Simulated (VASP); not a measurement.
# Fe (Fm-3m) in VASP: notebook

The runs below take Fe through single point, with PBE.

Everything below comes from runs of VASP 6.6.1. Logs are shortened: lines on timing, memory, paths and dates and some standing lists are left out, and cuts for length are marked.

### 1 The cell of the first run

It takes space group Fm-3m (No. 225, cubic). Conventional cell: a = 3.591 Å, b = 3.591 Å, c = 3.591 Å, α = 90.00°, β = 90.00°, γ = 90.00°. Fe (site symmetry m-3m) has 12 Fe at 2.54 Å within 3.4 Å.

This isn't the form of Fe at room conditions, which is bcc.

### 2 Single point, PBE, collinear spin

The input, INCAR:

```
PREC = Accurate ; ENCUT = 520
EDIFF = 1E-7 ; ISMEAR = -1
SIGMA = 0.1 ; LREAL = False
LASPH = True ; NELM = 150
ALGO = Normal ; ISIF = 2
LWAVE = False ; LCHARG = True
ISPIN = 2 ; MAGMOM = 0 4
LORBIT = 11 ; LMAXMIX = 4
GGA = PE ; LELF = True
LVHAR = True ; NBANDS = 19
```

The input, KPOINTS:

```
regular mesh
0
Gamma
  14 14 7
```

The input, POSCAR:

```
Fe
1.0
    0.0000000000      1.7955000000      1.7955000000
    1.7955000000      0.0000000000      1.7955000000
    3.5910000000      3.5910000000      0.0000000000
Fe
2
Direct
    0.0000000000      0.0000000000      0.0000000000
    0.0000000000      0.0000000000      0.5000000000
```

Potentials or basis: VASP PAW PBE potentials, release 64 (Fe).

Run with:

```console
> cat potpaw_PBE.64/Fe/POTCAR > POTCAR
> mpirun -np 1 vasp_std > vasp.out
```

OUTCAR:

```text
PREC = Accurate
   ENCUT = 520
   EDIFF = 1E-7
   ISMEAR = -1
   LREAL = False
   LASPH = True
   NELM = 150
   ISIF = 2
   ISPIN = 2
   LORBIT = 11
   GGA = PE

 ion  position               nearest neighbor table
   1  0.000  0.000  0.000-   2 2.54   2 2.54   2 2.54   2 2.54   2 2.54   2 2.54
   2  0.000  0.000  0.500-   1 2.54   1 2.54   1 2.54   1 2.54   1 2.54   1 2.54

  LATTYP: Found a trigonal (rhomboedric) cell.
 ALAT       =     4.3980588332
 COS(alpha) =     0.8333333333

  Lattice vectors:

 A1 = (   3.5910000000,   1.7955000000,  -1.7955000000)
 A2 = (   1.7955000000,   1.7955000000,  -3.5910000000)
 A3 = (   1.7955000000,   3.5910000000,  -1.7955000000)

Analysis of symmetry for initial positions (statically):
=====================================================================
 Subroutine PRICEL returns following result:

  LATTYP: Found a face centered cubic cell.
 ALAT       =     3.5910000000

  Lattice vectors:

 A1 = (   0.0000000000,   1.7955000000,   1.7955000000)
 A2 = (   1.7955000000,   0.0000000000,   1.7955000000)
 A3 = (   1.7955000000,   1.7955000000,   0.0000000000)

   2 primitive cells build up your supercell.

 Routine SETGRP: Setting up the symmetry group for a
 trigonal (rhombohedral) supercell.

 Subroutine GETGRP returns: Found 12 space group operations
 (whereof 12 operations were pure point group operations)
 out of a pool of 12 trial point group operations.

The static configuration has the point symmetry D_3d.

Analysis of symmetry for dynamics (positions and initial velocities):
=====================================================================
 Subroutine PRICEL returns following result:

  LATTYP: Found a face centered cubic cell.
 ALAT       =     3.5910000000

  Lattice vectors:

 A1 = (   0.0000000000,   1.7955000000,   1.7955000000)
 A2 = (   1.7955000000,   0.0000000000,   1.7955000000)
 A3 = (   1.7955000000,   1.7955000000,   0.0000000000)

   2 primitive cells build up your supercell.

 Routine SETGRP: Setting up the symmetry group for a
 trigonal (rhombohedral) supercell.

 Subroutine GETGRP returns: Found 12 space group operations
 (whereof 12 operations were pure point group operations)
 out of a pool of 12 trial point group operations.

The dynamic configuration has the point symmetry D_3d.

Analysis of structural, dynamic, and magnetic symmetry:
=====================================================================
 Subroutine PRICEL returns:
 Original cell was already a primitive cell.

 Routine SETGRP: Setting up the symmetry group for a
 trigonal (rhombohedral) supercell.

 Subroutine GETGRP returns: Found 12 space group operations
 (whereof 12 operations were pure point group operations)
 out of a pool of 12 trial point group operations.

The overall configuration has the point symmetry D_3d.

 Subroutine INISYM returns: Found 12 space group operations
 (whereof 12 operations are pure point group operations),
 and found     1 'primitive' translations

----------------------------------------------------------------------------------------

                                     Primitive cell

  volume of cell :      23.1535

  direct lattice vectors                    reciprocal lattice vectors
     0.000000000  1.795500000  1.795500000    -0.278473963  0.278473963  0.278473963
     1.795500000  0.000000000  1.795500000     0.278473963 -0.278473963  0.278473963
     3.591000000  3.591000000  0.000000000     0.139236981  0.139236981 -0.139236981

  length of vectors
     2.539220451  2.539220451  5.078440902     0.482331052  0.482331052  0.241165526

  position of ions in fractional coordinates (direct lattice)
     0.000000000  0.000000000  0.000000000
     0.000000000  0.000000000  0.500000000

  ion indices of the primitive-cell ions
   primitive index   ion index
[... 36 lines left out ...]
|        The reciprocal lattice is rhombohedral (trigonal),                   |
|        whereas your k-lattice is body-centered cubic.                       |
|                                                                             |
|     Results are often still useful ...                                      |
|                                                                             |
 -----------------------------------------------------------------------------

 Subroutine IBZKPT returns following result:
 ===========================================

 Found    144 irreducible k-points:

 Following reciprocal coordinates:
            Coordinates               Weight
  0.000000  0.000000  0.000000      1.000000
  0.071429  0.000000  0.000000      6.000000
  0.142857  0.000000  0.000000      6.000000
  0.214286  0.000000  0.000000      6.000000
  0.285714  0.000000  0.000000      6.000000
  0.357143  0.000000  0.000000      6.000000
[... 16 lines left out ...]
  0.214286  0.142857  0.000000     12.000000
  0.285714  0.142857  0.000000     12.000000
 [... further k-points ...]
   k-points           NKPTS =    144   k-points in BZ     NKDIM =    144   number of bands    NBANDS=     19
   number of dos      NEDOS =    301   number of ions     NIONS =      2
   total plane-waves  NPLWV =  16000
   dimension x,y,z NGX =    20 NGY =   20 NGZ =   40
   dimension x,y,z NGXF=    40 NGYF=   40 NGZF=   80
   ions per type =               2
   NGX,Y,Z   is equivalent  to a cutoff of  13.09, 13.09, 13.09 a.u.
   NGXF,Y,Z  is equivalent  to a cutoff of  26.19, 26.19, 26.19 a.u.
 SYSTEM =  unknown system
   PREC   = accura    normal or accurate (medium, high low for compatibility)
   ISTART =      0    job   : 0-new  1-cont  2-samecut
   ICHARG =      2    charge: 1-file 2-atom 10-const
   ISPIN  =      2    spin polarized calculation?
   LNONCOLLINEAR =      F non collinear calculations
   LSORBIT =      F    spin-orbit coupling
   LASPH  =      T    aspherical Exc in radial PAW
   ENCUT  =  520.0 eV  38.22 Ry    6.18 a.u.   4.72  4.72  9.44*2*pi/ulx,y,z
   NELM   =    150;   NELMIN=  2; NELMDL= -5     # of ELM steps
   EDIFF  = 0.1E-06   stopping-criterion for ELM
   LREAL  =      F    real-space projection
   EDIFFG = 0.1E-05   stopping-criterion for IOM
   NSW    =      0    number of steps for IOM
   IBRION =     -1    ionic relax: 0-MD 1-quasi-New 2-CG
   NFREE  =      0    steps in history (QN), initial steepest desc. (CG)
   ISIF   =      2    stress and relaxation
   ISYM   =      2    0-nonsym 1-usesym 2-fastsym
   POTIM  = 0.5000    time-step for ionic-motion
   TEBEG  =    0.0;   TEEND  =   0.0 temperature during run
   PSTRESS=    0.0 pullay stress
   NELECT =      16.0000    total number of electrons
   NUPDOWN=      -1.0000    fix difference up-down
   EMIN   =  10.00;   EMAX   =-10.00  energy-range for DOS
   EFERMI =   0.00;   METHOD = LEGACY
   ISMEAR =    -1;   SIGMA  =   0.10  broadening in eV -4-tet -1-fermi 0-gaus
   EFERMI_NEDOS =   21; number of points for ismear=-14 and -15
   IALGO  =     38    algorithm
   IMIX   =      4    mixing-type and parameters
     AMIX     =   0.40;   BMIX     =  1.00
     AMIX_MAG =   1.60;   BMIX_MAG =  1.00
  volume/ion in A,a.u.               =      11.58        78.12
  Fermi-wavevector in a.u.,A,eV,Ry     =   1.447358  2.735111 28.502115  2.094846
  Thomas-Fermi vector in A             =   2.565322
   LORBIT       =     11    0 simple, 1 ext, 2 COOP (PROOUT), +10 PAW based schemes
   GGA     = PE    functional components
   LHFCALC =     F    Hartree Fock is set to
   AEXX    =    0.0000 exact exchange contribution
   IVDW    =     0    specifies the selected vdW correction
   LEPSILON=     F    determine dielectric tensor
   LRPA    =     F    only Hartree local field effects (RPA)
 spin polarized calculation
  energy-cutoff  :      520.00
  volume of cell :       23.15
 maximum number of plane-waves:       636
   NGX =  9   NGY =  9   NGZ = 19

 number of electron      16.0000001 magnetization       1.8017898

 Free energy of the ion-electron system (eV)
  ---------------------------------------------------
  ext. energy  EPLUGINS =         0.00000000
  ---------------------------------------------------
  free energy    TOTEN  =       -16.08259606 eV

  energy without entropy =      -15.96406167  energy(sigma->0) =      -16.02332886

 E-fermi :   5.6626     XC(G=0): -13.0422

 val. band max:        5.6574615412   @ k =  -0.0714  -0.2857   0.1429
 cond. band min:       5.6671061974   @ k =   0.2857   0.2857   0.0000
 fundamental gap:      0.0096446562
 Fermi energy:         5.6625837002

 spin component 1

 k-point     1 :       0.0000    0.0000    0.0000
  band No.  band energies     occupation
      1      -2.6725      1.00000
      2       1.0970      1.00000
      3       3.4223      1.00000
      4       3.4223      1.00000
      5       3.9002      1.00000
      6       3.9126      1.00000
[... 517 lines left out ...]
     18      26.5743      0.00000
     19      29.6832      0.00000

 [... further k-points ...]

 spin component 2

 k-point     1 :       0.0000    0.0000    0.0000
  band No.  band energies     occupation
      1      -2.5822      1.00000
      2       1.5713      1.00000
      3       4.3197      1.00000
      4       4.3197      1.00000
      5       4.5875      0.99998
      6       4.8104      0.99980
[... 517 lines left out ...]
     18      26.8405      0.00000
     19      29.8720      0.00000

 [... further k-points ...]

------------------------ aborting loop because EDIFF is reached ----------------------------------------

  FORCE on cell =-STRESS in cart. coord.  units (eV):
  Direction    XX          YY          ZZ          XY          YZ          ZX
  --------------------------------------------------------------------------------------
  -------------------------------------------------------------------------------------
  Total       -2.3746247     -2.3746247     -2.3746247      0.0421355     -0.0421355     -0.0421355
  in kB     -164.3195871   -164.3195871   -164.3195871      2.9156989     -2.9156989     -2.9156989
  external PRESSURE =    -164.3195871 kB  Pullay stress =       0.0000000 kB

 VOLUME and BASIS-vectors are now :
 -----------------------------------------------------------------------------
  energy-cutoff  :      520.00
  volume of cell :       23.15
      direct lattice vectors                 reciprocal lattice vectors
     0.000000000  1.795500000  1.795500000    -0.278473963  0.278473963  0.278473963
     1.795500000  0.000000000  1.795500000     0.278473963 -0.278473963  0.278473963
     3.591000000  3.591000000  0.000000000     0.139236981  0.139236981 -0.139236981

 POSITION                                       TOTAL-FORCE (eV/Angst)
 -----------------------------------------------------------------------------------
      0.00000      0.00000      0.00000         0.000000      0.000000      0.000000
      1.79550      1.79550      0.00000        -0.000000     -0.000000     -0.000000
 -----------------------------------------------------------------------------------
    total drift:                               -0.000000     -0.000000     -0.000000

  FREE ENERGIE OF THE ION-ELECTRON SYSTEM (eV)
  ---------------------------------------------------
  free  energy   TOTEN  =       -16.0825960581 eV

  energy  without entropy=      -15.9640616661  energy(sigma->0) =      -16.02332886

 total charge

# of ion       s       p       d       tot
------------------------------------------
    1        0.481   0.517   6.243   7.240
    2        0.482   0.526   6.199   7.206
--------------------------------------------------
tot          0.962   1.043  12.441  14.446

 magnetization (x)

# of ion       s       p       d       tot
------------------------------------------
    1       -0.009  -0.025  -0.069  -0.102
    2       -0.000  -0.005   1.901   1.895
--------------------------------------------------
tot         -0.009  -0.030   1.832   1.793
```

Wall time 1.8 min (1 thread of AMD EPYC 9R45 (Zen 5), shared host); peak memory 0.19 GiB.

Results:

```yaml
Free_energy: -16.0826 eV
Pressure: -16.4 GPa
Net_moment: 1.80 μB per cell
Site_moments: Fe -0.10, +1.90 μB
Valence_electrons_inside_the_program's_atomic_spheres: Fe 7.24, 7.21
```

Stress tensor (GPa, compression positive):
```
-16.43   0.29  -0.29
  0.29 -16.43  -0.29
 -0.29  -0.29 -16.43
```

Caveat: the cell stands under tension.

### 3 Single point, PBE, collinear spin, ferromagnetic start

INCAR: that of step 2 with these lines changed.

```diff
@@ -6,3 +6,3 @@
 LWAVE = False ; LCHARG = True
-ISPIN = 2 ; MAGMOM = 0 4
+ISPIN = 2 ; MAGMOM = 4 4
 LORBIT = 11 ; LMAXMIX = 4
@@ -10 +10,2 @@
 LVHAR = True ; NBANDS = 19
+ISYM = 0
```

KPOINTS is that of step 2.

POSCAR is that of step 2.

Potentials or basis: VASP PAW PBE potentials, release 64 (Fe).

Run with:

```console
> cat potpaw_PBE.64/Fe/POTCAR > POTCAR
> mpirun -np 1 vasp_std > vasp.out
```

It took 11 min on 1 thread of AMD EPYC 7R43 (Zen 3), shared host; peak memory 0.45 GiB.

Results (log left out):

| Property | Result |
| --- | --- |
| Free energy | -16.1999 eV |
| Pressure | 4.7 GPa |
| Net moment | 4.88 μB per cell |
| Site moments | Fe +2.43 μB |
| Valence electrons inside the program's atomic spheres | Fe 7.23 |

Levels at points of the mesh, in eV from the Fermi level:
Spin up:
```
           k point  band 8  band 9  band 10  band 11  band 12  band 13
(0.00, 0.00, 0.00)   -1.33   -1.33    -0.35    -0.35    -0.09     6.42
(0.50, 0.00, 0.00)   -0.35   -0.09    -0.05    -0.05     2.62     6.42
(0.00, 0.50, 0.00)   -0.35   -0.09    -0.05    -0.05     2.62     6.42
(0.50, 0.50, 0.00)   -0.35   -0.09    -0.05    -0.05     2.62     6.42
```
Spin down:
| k point | band 4 | band 5 | band 6 | band 7 | band 8 | band 9 |
| --- | --- | --- | --- | --- | --- | --- |
| (0.00, 0.00, 0.00) | -0.16 | -0.16 | -0.13 | -0.13 | 0.06 | 1.52 |
| (0.50, 0.00, 0.00) | -0.13 | -0.13 | 0.06 | 2.35 | 2.35 | 2.47 |
| (0.00, 0.50, 0.00) | -0.13 | -0.13 | 0.06 | 2.35 | 2.35 | 2.47 |
| (0.50, 0.50, 0.00) | -0.13 | -0.13 | 0.06 | 2.35 | 2.35 | 2.47 |

Caveat: the cell stands under pressure.
